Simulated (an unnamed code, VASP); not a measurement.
**One calculation of BaTiO3, two programs**

The input POSCAR:

```
BaTiO3
1.0
    2.7780863487      1.6039289013      2.3479795723
   -2.7780863487      1.6039289013      2.3479795723
    0.0000000000     -3.2078578026      2.3479795723
Ba Ti O
1 1 3
Direct
   -0.0017627534     -0.0017627534     -0.0017627534
    0.4871148670      0.4871148670      0.4871148670
    0.5096691229      0.5096691229      0.0145096407
    0.0145096407      0.5096691229      0.5096691229
    0.5096691229      0.0145096407      0.5096691229
```

INCAR.step1

```
SYSTEM = BaTiO3
PREC = Accurate
ENCUT = 520
EDIFF = 1E-5
ISMEAR = 0
SIGMA = 0.01
LREAL = .FALSE.
LASPH = .TRUE.
NELM = 60
ALGO = Normal
ISIF = 2
LWAVE = .TRUE.
NBANDS = 28
GGA = PE
```

The input INCAR.step2:

```
SYSTEM = BaTiO3
PREC = Accurate
ENCUT = 520
EDIFF = 1E-6
ISMEAR = 0
SIGMA = 0.01
LREAL = .FALSE.
LASPH = .TRUE.
NELM = 60
ALGO = Normal
ISIF = 2
LWAVE = .FALSE.
LCHARG = .TRUE.
GGA = PE
LHFCALC = .TRUE.
HFSCREEN = 0.2079
PRECFOCK = Fast
LELF = .TRUE.
LVHAR = .TRUE.
NBANDS = 28
ISTART = 1
```

The input KPOINTS:

```
Automatic mesh
0
G
  4 4 4
  0 0 0
```

Input for the unnamed code:

```yaml
crystal:
  lattice:
    - [2.7780863487, 1.6039289013, 2.3479795723]
    - [-2.7780863487, 1.6039289013, 2.3479795723]
    - [0.0, -3.2078578026, 2.3479795723]
  atoms:
    - { symbol: Ba, position: [-0.0017627534, -0.0017627534, -0.0017627534] }
    - { symbol: Ti, position: [0.487114867, 0.487114867, 0.487114867] }
    - { symbol: O, position: [0.5096691229, 0.5096691229, 0.0145096407] }
    - { symbol: O, position: [0.0145096407, 0.5096691229, 0.5096691229] }
    - { symbol: O, position: [0.5096691229, 0.0145096407, 0.5096691229] }
kpoints:
  mp_grid: { grid: [4, 4, 4] }
  band_path:
    path:
      - [0.0, 0.0, 0.0]
      - [0.5, 0.5, 0.5]
      - [0.5035661193, 0.4964338807, 0.5]
      - [0.5, -0.4964338807, 0.4964338807]
      - [0.5, 0.0, 0.0]
      - [0.4982169404, -0.4982169404, 0.0]
      - [0.5017830596, 0.0, 0.4982169404]
      - [0.049821694, -0.049821694, 0.0]
    npoints: 1
hamiltonian:
  xc: hse06
scf:
  occupations: { method: fixed }
  n_extra_bands: 5
output:
  forces: true
  stress: true
  eigenvalues: true
```

Change from the starting cell: epitaxial_xy strain -2.2%.

Alike in both runs: task single point; functional HSE06; k mesh 4 × 4 × 4; no spin polarisation.

|  | VASP | unnamed code |
| --- | --- | --- |
| version | VASP 6.6.1 | unnamed code |
| potentials or method | VASP PAW PBE potentials, release 64 (Ba_sv, Ti_sv, O) | plane waves, PAW |
| plane-wave cutoff (eV) | 520 | 420 |
| occupations | gaussian, width 0.01 eV | fixed |
| valence electrons in the cell | 40 | 40 |

```tsv
	VASP	unnamed code	unnamed code less VASP
gap on the k mesh at the Fermi level (eV)	3.70	3.75	+0.055
pressure (GPa)	4.9	3.0	-1.84
traceless stress, the component that is largest in VASP (GPa)	-5.43	-5.25	+0.185
rms of the force components (eV/Å)	0.076	0.094	+0.0179
```

Atom by atom the forces differ by 0.020 eV/Å (rms over components). The unnamed code's warnings: stress exchange threshold loose, stress scf threshold loose.

Spin-orbit coupling is off throughout.

Time and hardware:

- unnamed code: 45 s of wall time on 4 threads of an Arm Neoverse V1, started by `dft run input.yaml --threads 4 --pin off --max-ram 5529MiB --backend cpu --events-out ev --progress --plain --runs-dir out`.

Each time is that of a single run on a host shared with other jobs, which can slow it. A run may also have computed things that aren't shown. The unnamed code was a development build. These times show the scale of the cost.
